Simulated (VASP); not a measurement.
Runs of VASP 6.6.1 on ZrO2. The structure is that of space group Fm-3m (No. 225), or close to it. The cells are those of the table. 

| task | level | potentials or basis | cell | k mesh | cutoff (eV) | smearing | gap on the mesh (eV) | pressure (GPa) |
| --- | --- | --- | --- | --- | --- | --- | --- | --- |
| single point | PBEsol | VASP PAW PBE potentials, release 64 (Zr_sv, O) | a = 3.623 Å, angles 60.0°, 3 atoms | 9 × 9 × 9 | 600 | fermi-dirac 0.05 eV | 3.28 | (a) |
| single point | LDA | VASP PAW LDA potentials, release 64 (Zr_sv, O) | a = 3.526 Å, angles 60.0°, 3 atoms | 9 × 9 × 9 | 600 | fermi-dirac 0.05 eV | (b) | 7.5 |
| dielectric tensor | PBE | VASP PAW PBE potentials, release 64 (Zr_sv, O) | a = 3.599 Å, angles 60.0°, 3 atoms | 8 × 8 × 8 | 520 | gaussian 0.01 eV | 3.35 | - |
| single point | LDA | VASP PAW LDA potentials, release 64 (Zr_sv, O) | a = 3.575 Å, angles 60.0°, 3 atoms | 9 × 9 × 9 | 600 | fermi-dirac 0.05 eV | 3.34 | -4.1 |

Alike in all rows: no spin polarisation.

**Question.** Fill in the values left out.

**Answer.** (a) -8.1; (b) 3.45.

Caveats: an odd mesh through Γ misses points on the zone boundary, where band edges can lie (at least some runs); the cell stands under tension (at least some runs); the PAW data sets were made with another functional, which shifts forces and pressure a little (at least some runs); the cell stands under pressure (at least some runs).

A k mesh can miss the band edges, and the runs leave out spin-orbit coupling on Zr.

Run times: 4 timed runs behind this (inputs of 3 atoms) took 48 s to 16 min of wall time each, on one MPI rank of Intel Xeon 8259CL. For example: LDA single point (2 runs), 48 to 66 s each; PBEsol single point, 66 s. Launch command: `mpirun -np 1 vasp_std > vasp.out`. The times give a sense of scale, and aren't a controlled comparison. The hosts were shared with other jobs.
